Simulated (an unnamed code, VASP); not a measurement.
## Al4GeRu: VASP beside the unnamed code

```
Al Ge Ru
1.0
     4.62261    0.00000    0.00000
    -2.31131    4.00330    0.00000
     0.00000    0.00000    5.15553
Al Ge Ru
4 1 1
Direct
  0.33333 0.66667 0.25382
  0.33333 0.66667 0.74618
  0.66667 0.33333 0.74618
  0.66667 0.33333 0.25382
  0.00000 0.00000 0.00000
  0.00000 0.00000 0.50000
```

Alike in both runs: task relaxation of cell and atoms; functional PBE; k mesh 12 × 12 × 8; occupations gaussian, width 0.1 eV; no spin polarisation.

|  | VASP | unnamed code |
| --- | --- | --- |
| version | VASP 6.6.1 | unnamed code |
| potentials or method | VASP PAW PBE potentials, release 64 (Al, Ge_d, Ru_pv) | scalar-relativistic, plane waves, PAW |
| plane-wave cutoff (eV) | 600 | 420 |
| valence electrons in the cell | 40 | 42 |

|  | VASP | unnamed code | unnamed code less VASP |
| --- | --- | --- | --- |
| gap on the k mesh at the Fermi level, each at its own relaxed structure (eV) | none | none | - |
| relaxed volume (Å³/atom) | 15.91 | 15.90 | -0.011 |
| relaxed length of the cell vector where the two differ most in proportion (Å) | 5.241 | 5.233 | -0.0080 |

A gap of «none» marks a metal or a gap that the smearing closes. VASP's potentials hold 40 valence electrons a cell and the unnamed code's 42, so a difference there can come from the potentials and not from the codes.

Time and hardware:

- unnamed code: 23 s of wall time on 1 thread of an AMD EPYC 9R45 (Zen 5), started by `dft run input.yaml --threads 1 --pin off --max-ram 2560MiB --backend cpu --events-out ev --progress --plain --runs-dir out`.

Each run was timed once on a shared host, so it is rough. The unnamed code's time covers its whole relaxation, of 6 steps. The unnamed code was a development build. These times show the scale of the cost.
